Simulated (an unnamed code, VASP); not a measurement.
**Two plane-wave programs on Zr3O**

INCAR

```
SYSTEM = Zr3O
PREC     = Accurate       ! precision mode
ENCUT    = 520            ! plane-wave cutoff, eV
EDIFF    = 1E-6           ! SCF threshold, eV
ISMEAR   = 0              ! smearing method
SIGMA    = 0.15           ! smearing width, eV
LREAL    = .FALSE.        ! projectors in reciprocal space
LASPH    = .TRUE.         ! aspherical terms in the spheres
NELM     = 80             ! most SCF steps
ALGO     = Normal         ! electronic algorithm
ISIF     = 2              ! what is computed and relaxed
LWAVE    = .FALSE.        ! write WAVECAR
LCHARG   = .TRUE.         ! write CHGCAR
GGA      = PS             ! functional
LELF     = .TRUE.         ! ELF
LVHAR    = .TRUE.       
NBANDS   = 52             ! bands
```

KPOINTS

```
regular mesh
0
G
  9 9 8
  0 0 0
```

File POSCAR:

```
Zr3O
1.0
    5.7109074789      0.0000000000      0.0000000000
   -2.8554537395      4.9457909554      0.0000000000
    0.0000000000      0.0000000000      4.9296553358
Zr O
6 2
Direct
    0.3193262124      0.0000000000      0.0000000000
    0.3193262124      0.3193262124      0.5000000000
    0.0000000000      0.3193262124      0.0000000000
    0.6806737876      0.0000000000      0.5000000000
    0.6806737876      0.6806737876      0.0000000000
    0.0000000000      0.6806737876      0.5000000000
    0.3333333333      0.6666666667      0.2500000000
    0.6666666667      0.3333333333      0.7500000000
```

Input for the unnamed code:

```yaml
crystal:
  lattice:
    - [5.7109074789, 0.0, 0.0]
    - [-2.8554537395, 4.9457909554, 0.0]
    - [0.0, 0.0, 4.9296553358]
  atoms:
    - { symbol: Zr, position: [0.3193262124, 0.0, 0.0] }
    - { symbol: Zr, position: [0.3193262124, 0.3193262124, 0.5] }
    - { symbol: Zr, position: [0.0, 0.3193262124, 0.0] }
    - { symbol: Zr, position: [0.6806737876, 0.0, 0.5] }
    - { symbol: Zr, position: [0.6806737876, 0.6806737876, 0.0] }
    - { symbol: Zr, position: [0.0, 0.6806737876, 0.5] }
    - { symbol: O, position: [0.3333333333, 0.6666666667, 0.25] }
    - { symbol: O, position: [0.6666666667, 0.3333333333, 0.75] }
basis:
  ecutwfc: 520.0
kpoints:
  mp_grid: { grid: [9, 9, 8] }
hamiltonian:
  xc: pbesol
  pseudopotentials: { kind: paw, paw: { folder: soft_1 } }
scf:
  occupations: { method: gaussian, width: 0.15 }
output:
  forces: true
  stress: true
  eigenvalues: true
```

Alike in both runs: task single point; functional PBEsol; k mesh 9 × 9 × 8; occupations gaussian, width 0.15 eV; no spin polarisation.

```csv
,VASP,unnamed code
version,VASP 6.6.1,unnamed code
potentials or method,"VASP PAW PBE potentials, release 64 (Zr_sv, O)","scalar-relativistic, plane waves, PAW"
plane-wave cutoff (eV),520,520
valence electrons in the cell,84,84
```

|  | VASP | unnamed code | unnamed code less VASP |
| --- | --- | --- | --- |
| gap on the k mesh at the Fermi level (eV) | none | none | - |
| pressure (GPa) | -1.1 | -1.2 | -0.12 |
| traceless stress, the component that is largest in VASP (GPa) | 7.96 | 7.96 | -0.003 |
| rms of the force components (eV/Å) | 0.912 | 0.916 | +0.0046 |

VASP's potentials were made for PBE, not for PBEsol, and the unnamed code warns of the same on its side. Atom by atom the forces differ by 0.005 eV/Å (rms over components). A gap of «none» marks a metal or a gap that the smearing closes. With one functional, cell and mesh, what is left measures potentials, basis and numerics.

Run times:

|  | unnamed code | VASP |
| --- | --- | --- |
| wall time | 11 s | not given |
| run on | 4 threads | 1 core |
| processor | Intel Xeon Platinum 8375C (Ice Lake) | Intel Xeon 8259CL |
| launch command | `dft run input.yaml --threads 4 --pin off --max-ram 8192MiB --backend cpu --events-out ev --progress --plain --runs-dir out` | `mpirun -np 1 vasp_std > vasp.out` |

Each time is that of a single run on a host shared with other jobs, which can slow it. A time includes anything else that the run computed. The unnamed code was a development build. These times show the scale of the cost.
